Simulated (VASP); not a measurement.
# Si3As (Pm-3m) in VASP: further runs, part 2 of 2

VASP 6.6.1. The steps go on from the part before.

### Step 4. Single point, PBE

This run uses another cell than the first one, of 16.70 Å³/atom.

File INCAR:

```
PREC = Accurate ; ENCUT = 520
EDIFF = 1E-6 ; ISMEAR = 0
SIGMA = 0.1 ; LREAL = F
LASPH = T ; NELM = 60
ALGO = Normal ; ISIF = 2
LWAVE = F ; LCHARG = F
GGA = PE ; NBANDS = 16
```

File KPOINTS:

```
Automatic mesh
0
Gamma
  4 4 4
```

File POSCAR:

```
Si3As
1.0
    4.0577092374      0.0000000000      0.0000000000
    0.0000000000      4.0577092374      0.0000000000
    0.0000000000      0.0000000000      4.0577092374
Si As
3 1
Direct
    0.0000000000      0.5000000000      0.5000000000
    0.5000000000      0.0000000000      0.5000000000
    0.5000000000      0.5000000000      0.0000000000
    0.0000000000      0.0000000000      0.0000000000
```

Potentials or basis: VASP PAW PBE potentials, release 64 (Si, As).

Launch:

```
$ cat potpaw_PBE.64/Si/POTCAR potpaw_PBE.64/As/POTCAR > POTCAR
$ mpirun -np 1 vasp_std > vasp.out
```

OUTCAR:

```text
PREC = Accurate
   ENCUT = 520
   EDIFF = 1E-6
   ISMEAR = 0
   LREAL = F
   LASPH = T
   NELM = 60
   ISIF = 2
   GGA = PE

 ion  position               nearest neighbor table
   1  0.000  0.500  0.500-   2 2.87   3 2.87   4 2.87   3 2.87   4 2.87   2 2.87   4 2.87   4 2.87
                             2 2.87   3 2.87   3 2.87   2 2.87
   2  0.500  0.000  0.500-   1 2.87   3 2.87   4 2.87   3 2.87   4 2.87   1 2.87   3 2.87   3 2.87
                             1 2.87   4 2.87   4 2.87   1 2.87
   3  0.500  0.500  0.000-   1 2.87   2 2.87   4 2.87   1 2.87   2 2.87   2 2.87   4 2.87   2 2.87
                             1 2.87   4 2.87   1 2.87   4 2.87
   4  0.000  0.000  0.000-   1 2.87   2 2.87   3 2.87   1 2.87   2 2.87   1 2.87   3 2.87   1 2.87
                             2 2.87   3 2.87   2 2.87   3 2.87

  LATTYP: Found a simple cubic cell.
 ALAT       =     4.0577092374

  Lattice vectors:

 A1 = (   4.0577092374,   0.0000000000,   0.0000000000)
 A2 = (   0.0000000000,   4.0577092374,   0.0000000000)
 A3 = (   0.0000000000,   0.0000000000,   4.0577092374)

Analysis of symmetry for initial positions (statically):
=====================================================================
 Subroutine PRICEL returns:
 Original cell was already a primitive cell.

 Routine SETGRP: Setting up the symmetry group for a
 simple cubic supercell.

 Subroutine GETGRP returns: Found 48 space group operations
 (whereof 48 operations were pure point group operations)
 out of a pool of 48 trial point group operations.

The static configuration has the point symmetry O_h .

Analysis of symmetry for dynamics (positions and initial velocities):
=====================================================================
 Subroutine PRICEL returns:
 Original cell was already a primitive cell.

 Routine SETGRP: Setting up the symmetry group for a
 simple cubic supercell.

 Subroutine GETGRP returns: Found 48 space group operations
 (whereof 48 operations were pure point group operations)
 out of a pool of 48 trial point group operations.

The dynamic configuration has the point symmetry O_h .

 Subroutine INISYM returns: Found 48 space group operations
 (whereof 48 operations are pure point group operations),
 and found     1 'primitive' translations

----------------------------------------------------------------------------------------

                                     Primitive cell

  volume of cell :      66.8102

  direct lattice vectors                    reciprocal lattice vectors
     4.057709237  0.000000000  0.000000000     0.246444469  0.000000000  0.000000000
     0.000000000  4.057709237  0.000000000     0.000000000  0.246444469  0.000000000
     0.000000000  0.000000000  4.057709237     0.000000000  0.000000000  0.246444469

  length of vectors
     4.057709237  4.057709237  4.057709237     0.246444469  0.246444469  0.246444469

  position of ions in fractional coordinates (direct lattice)
     0.000000000  0.500000000  0.500000000
     0.500000000  0.000000000  0.500000000
     0.500000000  0.500000000  0.000000000
     0.000000000  0.000000000  0.000000000

  ion indices of the primitive-cell ions
   primitive index   ion index
[... 32 lines left out ...]
            Coordinates               Weight
  0.000000  0.000000  0.000000      1.000000
  0.250000  0.000000  0.000000      6.000000
  0.500000  0.000000  0.000000      3.000000
  0.250000  0.250000  0.000000     12.000000
  0.500000  0.250000  0.000000     12.000000
  0.500000  0.500000  0.000000      3.000000
  0.250000  0.250000  0.250000      8.000000
  0.500000  0.250000  0.250000     12.000000
  0.500000  0.500000  0.250000      6.000000
  0.500000  0.500000  0.500000      1.000000
   k-points           NKPTS =     10   k-points in BZ     NKDIM =     10   number of bands    NBANDS=     16
   number of dos      NEDOS =    301   number of ions     NIONS =      4
   total plane-waves  NPLWV =  27000
   dimension x,y,z NGX =    30 NGY =   30 NGZ =   30
   dimension x,y,z NGXF=    60 NGYF=   60 NGZF=   60
   ions per type =               3   1
   NGX,Y,Z   is equivalent  to a cutoff of  12.29, 12.29, 12.29 a.u.
   NGXF,Y,Z  is equivalent  to a cutoff of  24.58, 24.58, 24.58 a.u.
 SYSTEM =  unknown system
   PREC   = accura    normal or accurate (medium, high low for compatibility)
   ISTART =      0    job   : 0-new  1-cont  2-samecut
   ICHARG =      2    charge: 1-file 2-atom 10-const
   ISPIN  =      1    spin polarized calculation?
   LNONCOLLINEAR =      F non collinear calculations
   LSORBIT =      F    spin-orbit coupling
   LASPH  =      T    aspherical Exc in radial PAW
   ENCUT  =  520.0 eV  38.22 Ry    6.18 a.u.   7.54  7.54  7.54*2*pi/ulx,y,z
   NELM   =     60;   NELMIN=  2; NELMDL= -5     # of ELM steps
   EDIFF  = 0.1E-05   stopping-criterion for ELM
   LREAL  =      F    real-space projection
   EDIFFG = 0.1E-04   stopping-criterion for IOM
   NSW    =      0    number of steps for IOM
   IBRION =     -1    ionic relax: 0-MD 1-quasi-New 2-CG
   NFREE  =      0    steps in history (QN), initial steepest desc. (CG)
   ISIF   =      2    stress and relaxation
   ISYM   =      2    0-nonsym 1-usesym 2-fastsym
   POTIM  = 0.5000    time-step for ionic-motion
   TEBEG  =    0.0;   TEEND  =   0.0 temperature during run
   PSTRESS=    0.0 pullay stress
   NELECT =      17.0000    total number of electrons
   NUPDOWN=      -1.0000    fix difference up-down
   EMIN   =  10.00;   EMAX   =-10.00  energy-range for DOS
   EFERMI =   0.00;   METHOD = LEGACY
   ISMEAR =     0;   SIGMA  =   0.10  broadening in eV -4-tet -1-fermi 0-gaus
   EFERMI_NEDOS =   21; number of points for ismear=-14 and -15
   IALGO  =     38    algorithm
   IMIX   =      4    mixing-type and parameters
     AMIX     =   0.40;   BMIX     =  1.00
     AMIX_MAG =   1.60;   BMIX_MAG =  1.00
  volume/ion in A,a.u.               =      16.70       112.71
  Fermi-wavevector in a.u.,A,eV,Ry     =   1.037394  1.960390 14.642391  1.076185
  Thomas-Fermi vector in A             =   2.171829
   LORBIT       =      0    0 simple, 1 ext, 2 COOP (PROOUT), +10 PAW based schemes
   GGA     = PE    functional components
   LHFCALC =     F    Hartree Fock is set to
   AEXX    =    0.0000 exact exchange contribution
   IVDW    =     0    specifies the selected vdW correction
   LEPSILON=     F    determine dielectric tensor
   LRPA    =     F    only Hartree local field effects (RPA)
 non-spin polarized calculation
 Gauss-broadening in eV      SIGMA  =   0.10
  energy-cutoff  :      520.00
  volume of cell :       66.81
 maximum number of plane-waves:      1856
   NGX = 15   NGY = 15   NGZ = 15

 number of electron      17.0000004 magnetization

 Free energy of the ion-electron system (eV)
  ---------------------------------------------------
  ext. energy  EPLUGINS =         0.00000000
  ---------------------------------------------------
  free energy    TOTEN  =       -18.47795085 eV

  energy without entropy =      -18.45748068  energy(sigma->0) =      -18.46771577

 E-fermi :   8.1529     XC(G=0): -10.8010

 val. band max:        8.1505841839   @ k =   0.5000   0.5000   0.0000
 cond. band min:       8.7863131181   @ k =   0.2500   0.2500   0.0000
 fundamental gap:      0.6357289342
 Fermi energy:         8.1529335983

 k-point     1 :       0.0000    0.0000    0.0000
  band No.  band energies     occupation
      1      -5.9908      2.00000
      2       1.0718      2.00000
      3       3.1132      2.00000
      4       3.1132      2.00000
      5       3.1132      2.00000
      6       3.7466      2.00000
[... 167 lines left out ...]
      3       1.0356      2.00000
      4       1.0356      2.00000
      5       1.6353      2.00000
      6       1.6353      2.00000
[... 8 lines left out ...]
     15      15.6349      0.00000
     16      15.6349      0.00000

------------------------ aborting loop because EDIFF is reached ----------------------------------------

  FORCE on cell =-STRESS in cart. coord.  units (eV):
  Direction    XX          YY          ZZ          XY          YZ          ZX
  --------------------------------------------------------------------------------------
  -------------------------------------------------------------------------------------
  Total       -0.1312296     -0.1312296     -0.1312296      0.0000000      0.0000000     -0.0000000
  in kB       -3.1470201     -3.1470201     -3.1470201      0.0000000      0.0000000     -0.0000000
  external PRESSURE =      -3.1470201 kB  Pullay stress =       0.0000000 kB

 VOLUME and BASIS-vectors are now :
 -----------------------------------------------------------------------------
  energy-cutoff  :      520.00
  volume of cell :       66.81
      direct lattice vectors                 reciprocal lattice vectors
     4.057709237  0.000000000  0.000000000     0.246444469  0.000000000  0.000000000
     0.000000000  4.057709237  0.000000000     0.000000000  0.246444469  0.000000000
     0.000000000  0.000000000  4.057709237     0.000000000  0.000000000  0.246444469

 POSITION                                       TOTAL-FORCE (eV/Angst)
 -----------------------------------------------------------------------------------
      0.00000      2.02885      2.02885         0.000000      0.000000      0.000000
      2.02885      0.00000      2.02885         0.000000      0.000000      0.000000
      2.02885      2.02885      0.00000         0.000000      0.000000      0.000000
      0.00000      0.00000      0.00000         0.000000      0.000000      0.000000
 -----------------------------------------------------------------------------------
    total drift:                               -0.000000      0.000000     -0.000000

  FREE ENERGIE OF THE ION-ELECTRON SYSTEM (eV)
  ---------------------------------------------------
  free  energy   TOTEN  =       -18.4779508532 eV

  energy  without entropy=      -18.4574806781  energy(sigma->0) =      -18.46771577
```

OSZICAR:

```text
N       E                     dE             d eps       ncg     rms          rms(c)
DAV:   1     0.252382712684E+02    0.25238E+02   -0.64860E+03   320   0.879E+02
DAV:   2    -0.168829362088E+02   -0.42121E+02   -0.38630E+02   424   0.121E+02
DAV:   3    -0.185340687531E+02   -0.16511E+01   -0.15969E+01   440   0.209E+01
DAV:   4    -0.185474948050E+02   -0.13426E-01   -0.13319E-01   384   0.219E+00
DAV:   5    -0.185475898311E+02   -0.95026E-04   -0.95023E-04   416   0.179E-01    0.420E+00
DAV:   6    -0.184959693349E+02    0.51620E-01   -0.42606E-02   400   0.107E+00    0.244E+00
DAV:   7    -0.184786352164E+02    0.17334E-01   -0.25850E-02   360   0.788E-01    0.449E-01
DAV:   8    -0.184779787659E+02    0.65645E-03   -0.14621E-03   416   0.194E-01    0.132E-01
DAV:   9    -0.184779537976E+02    0.24968E-04   -0.74795E-05   360   0.527E-02    0.131E-02
DAV:  10    -0.184779519120E+02    0.18855E-05   -0.43444E-06   392   0.132E-02    0.579E-03
DAV:  11    -0.184779508955E+02    0.10165E-05   -0.17889E-06   240   0.641E-03    0.925E-04
DAV:  12    -0.184779508532E+02    0.42376E-07   -0.11862E-07   168   0.227E-03
   1 F= -.18477951E+02 E0= -.18467716E+02  d E =-.204702E-01
```

stdout:

```text
POSCAR found type information on POSCAR SiAs
 POSCAR found :  2 types and       4 ions
 scaLAPACK will be used
 LDA part: xc-table for (Slater+PW92), standard interpolation
 POSCAR, INCAR and KPOINTS ok, starting setup
 FFT: planning ... GRIDC
 FFT: planning ... GRID_SOFT
 FFT: planning ... GRID
 WAVECAR not read
 entering main loop
```

Run time: 9.1 s. Hardware: 1 thread of Intel Xeon 8481C, shared host; peak memory 0.16 GiB.

Results:

```
Free energy            : -18.4780 eV
Pressure               : -0.3 GPa
Band gap on the k mesh : zero (an odd number of electrons rules out a gap without spin polarisation)
```

Levels at points of the mesh, in eV from the Fermi level:
| k point | band 6 | band 7 | band 8 | band 9 | band 10 | band 11 |
| --- | --- | --- | --- | --- | --- | --- |
| (0.00, 0.00, 0.00) | -4.41 | -4.41 | 2.00 | 2.00 | 2.00 | 2.81 |
| (0.50, 0.00, 0.00) | -3.26 | -2.44 | -2.44 | -1.49 | -0.89 | 3.99 |
| (0.50, 0.50, 0.00) | -1.48 | -0.61 | -0.61 | -0.40 | -0.36 | -0.36 |
| (0.50, 0.50, 0.50) | -6.52 | -6.52 | -5.88 | 6.02 | 6.02 | 6.02 |

Caveat: the k points lie up to 0.39 Å⁻¹ apart, too coarse for converged energies and pressures of a metal; an odd number of electrons without spin polarisation forces a metal; a magnetic or distorted state may lie lower.

### Step 5. Single point, PBE

This run uses another cell than the first one, of 18.42 Å³/atom.

File INCAR:

```
SYSTEM = Si3As
PREC     = Accurate       ! precision mode
ENCUT    = 520            ! plane-wave cutoff, eV
EDIFF    = 1E-6           ! SCF threshold, eV
ISMEAR   = 0              ! smearing method
SIGMA    = 0.1            ! smearing width, eV
LREAL    = .False.        ! projectors in reciprocal space
LASPH    = .True.         ! aspherical terms in the spheres
NELM     = 80             ! most SCF steps
ALGO     = Normal         ! electronic algorithm
ISIF     = 2              ! what is computed and relaxed
LWAVE    = .False.        ! write WAVECAR
LCHARG   = .True.         ! write CHGCAR
GGA      = PE             ! functional
LELF     = .True.         ! ELF
LVHAR    = .True.       
NBANDS   = 16             ! bands
```

File KPOINTS:

```
regular mesh
0
Gamma
  4 4 4
  0 0 0
```

File POSCAR:

```
Si3As
1.0
    4.1925048700      0.0000000000      0.0000000000
    0.0000000000      4.1925048700      0.0000000000
    0.0000000000      0.0000000000      4.1925048700
Si As
3 1
Direct
    0.0000000000      0.5000000000      0.5000000000
    0.5000000000      0.0000000000      0.5000000000
    0.5000000000      0.5000000000      0.0000000000
    0.0000000000      0.0000000000      0.0000000000
```

Launch:

```
$ cat potpaw_PBE.64/Si/POTCAR potpaw_PBE.64/As/POTCAR > POTCAR
$ mpirun -np 1 vasp_std > vasp.out
```

Wall time 8.5 s (1 thread of Intel Xeon 8481C, shared host); peak memory 0.17 GiB.

It converged, with:

```yaml
Free_energy: -18.3180 eV
Pressure: -6.8 GPa
Band_gap_on_the_k_mesh: zero (an odd number of electrons rules out a gap without spin polarisation)
```

Levels at points of the mesh, in eV from the Fermi level:
| k point | band 5 | band 6 | band 7 | band 8 | band 9 | band 10 | band 11 | band 12 |
| --- | --- | --- | --- | --- | --- | --- | --- | --- |
| (0.00, 0.00, 0.00) | -4.63 | -4.54 | -4.54 | 1.74 | 1.74 | 1.74 | 2.53 | 2.53 |
| (0.50, 0.00, 0.00) | -3.03 | -3.03 | -2.21 | -2.21 | -1.27 | -0.68 | 3.50 | 3.54 |
| (0.50, 0.50, 0.00) | -1.62 | -1.59 | -0.85 | -0.85 | -0.30 | -0.27 | -0.27 | -0.25 |
| (0.50, 0.50, 0.50) | -5.96 | -5.96 | -5.96 | -5.39 | 5.25 | 5.25 | 5.25 | 6.55 |

Caveat: the k points lie up to 0.37 Å⁻¹ apart, too coarse for converged energies and pressures of a metal; an odd number of electrons without spin polarisation forces a metal; a magnetic or distorted state may lie lower.

### Step 6. Overview

```tsv
task	cell	k mesh	cutoff (eV)	gap on the mesh (eV)	pressure (GPa)
single point	a = 4.019 Å, 4 atoms	12 × 12 × 12	520	none	0.0
relaxation of cell and atoms	relaxed from a = 4.058 Å, 4 atoms	12 × 12 × 12	600	-	0.0
single point	a = 4.058 Å, 4 atoms	4 × 4 × 4	520	none	-0.3
single point	a = 4.193 Å, 4 atoms	4 × 4 × 4	520	none	-6.8
```

Alike in all rows: level PBE; potentials or basis VASP PAW PBE potentials, release 64 (Si, As); no spin polarisation; smearing gaussian 0.1 eV.

Caveats: some runs use coarse meshes; an odd number of electrons without spin polarisation forces a metal (at least some runs); a magnetic or distorted state may lie lower (at least some runs); the highest band is partly filled, so the run has too few bands (at least some runs).

Absolute energies hang on the potentials; compare differences alone.

The gap in the log of VASP goes by the Fermi energy; the results here count the filled bands.